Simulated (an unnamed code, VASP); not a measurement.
**Ta: VASP beside the unnamed code**

```
Ta
1.0
    -1.79215    1.79215    1.79215
     1.79215   -1.79215    1.79215
     1.79215    1.79215   -1.79215
Ta
1
Direct
  0.00000 0.00000 0.00000
```

Change from the starting cell: strain +0.080 along x and y, +0.080 along z, atoms carried along.

Alike in both runs: task single point; functional PBE; k mesh 26 × 26 × 26; occupations gaussian, width 0.15 eV; no spin polarisation.

```csv
,VASP,unnamed code
version,VASP 6.6.1,unnamed code
potentials or method,"VASP PAW PBE potentials, release 64 (Ta_pv)","scalar-relativistic, plane waves, PAW"
plane-wave cutoff (eV),520,420
valence electrons in the cell,11,13
```

VASP gave:

- gap on the k mesh at the Fermi level (eV): none
- pressure (GPa): -28.8

Question: What did the unnamed code give for the same quantities?

Answer: gap on the k mesh at the Fermi level (eV): none; pressure (GPa): -28.7.

A gap of «none» marks a metal or a gap that the smearing closes. Both programs put the cell under strong tension, so it lies far from rest at this level. VASP's potentials hold 11 valence electrons a cell and the unnamed code's 13, so a difference there can come from the potentials and not from the codes.

Spin-orbit coupling is off throughout.

How long it took:

- unnamed code: 9.2 s of wall time on 2 threads of an Intel Xeon at 2.5 GHz (Skylake/Cascade Lake), started by `dft run input.yaml --threads 2 --pin off --max-ram 5120MiB --backend cpu --events-out ev --progress --plain --runs-dir out`.

Each time is that of a single run on a shared host, so it is rough. A time includes anything else that the run computed. The unnamed code was a development build.
